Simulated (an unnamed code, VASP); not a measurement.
**Two plane-wave programs on Ge**

File INCAR:

```
  PREC = Accurate
  ENCUT = 520
  EDIFF = 1E-7
  ISMEAR = 0
  SIGMA = 0.1
  LREAL = F
  LASPH = T
  NELM = 80
  ALGO = Normal
  ISIF = 2
  LWAVE = F
  LCHARG = F
  LDIPOL = T
  IDIPOL = 3
  DIPOL = 0.5 0.5 0.500
  NBANDS = 21
```

File KPOINTS:

```
regular mesh
0
Gamma
  12 12 1
```

POSCAR

```
Ge
1.0
    4.0850000000      0.0000000000      0.0000000000
   -2.0425000000      3.5377137745      0.0000000000
    0.0000000000      0.0000000000     28.0000000000
Ge
2
Direct
    0.3333333333      0.6666666667      0.5153035714
    0.6666666667      0.3333333333      0.4846964286
```

Input for the unnamed code:

```yaml
crystal:
  lattice:
    - [4.085, 0.0, 0.0]
    - [-2.0425, 3.5377137745, 0.0]
    - [0.0, 0.0, 28.0]
  atoms:
    - { symbol: Ge, position: [0.3333333333, 0.6666666667, 0.5153035714] }
    - { symbol: Ge, position: [0.6666666667, 0.3333333333, 0.4846964286] }
  periodic: [true, true, false]
basis:
  ecutwfc: 420
kpoints:
  mp_grid: { grid: [12, 12, 1] }
hamiltonian:
  xc: lda
  pseudopotentials: { kind: paw, paw: { folder: soft_1 } }
scf:
  occupations: { method: gaussian, width: 0.1 }
output:
  forces: true
  stress: true
  eigenvalues: true
```

Alike in both runs: task single point; functional LDA; k mesh 12 × 12 × 1; occupations gaussian, width 0.1 eV; no spin polarisation.

```csv
,VASP,unnamed code
version,VASP 6.6.1,unnamed code
potentials or method,"VASP PAW LDA potentials, release 64 (Ge_d), cutoff 520 eV","scalar-relativistic, plane waves, PAW"
valence electrons in the cell,28,28
```

The unnamed code gave:

| Quantity | Value |
| --- | --- |
| gap on the k mesh at the Fermi level (eV) | none |
| rms of the force components (eV/Å) | 0.622 |

Question: What did VASP give for the same quantities?

Answer: gap on the k mesh at the Fermi level (eV): none; rms of the force components (eV/Å): 0.616.

LDA's correlation is that of Perdew and Zunger in VASP and of Perdew and Wang (1992) in the unnamed code. Atom by atom the forces differ by 0.006 eV/Å (rms over components). A gap of «none» marks a metal or a gap that the smearing closes.

Time and hardware:

|  | unnamed code | VASP |
| --- | --- | --- |
| wall time | 5.9 s | not given |
| run on | 1 thread | 1 core |
| processor | Arm Neoverse V2 | AMD EPYC 7R43 (Zen 3) |
| launch command | `dft run input.yaml --threads 1 --pin off --max-ram 3072MiB --backend cpu --events-out ev --progress --plain --runs-dir out` | `mpirun -np 1 vasp_std > vasp.out` |

Each time is that of a single run on a shared host, so it is rough. A run may also have computed things that aren't shown. The unnamed code was a development build.
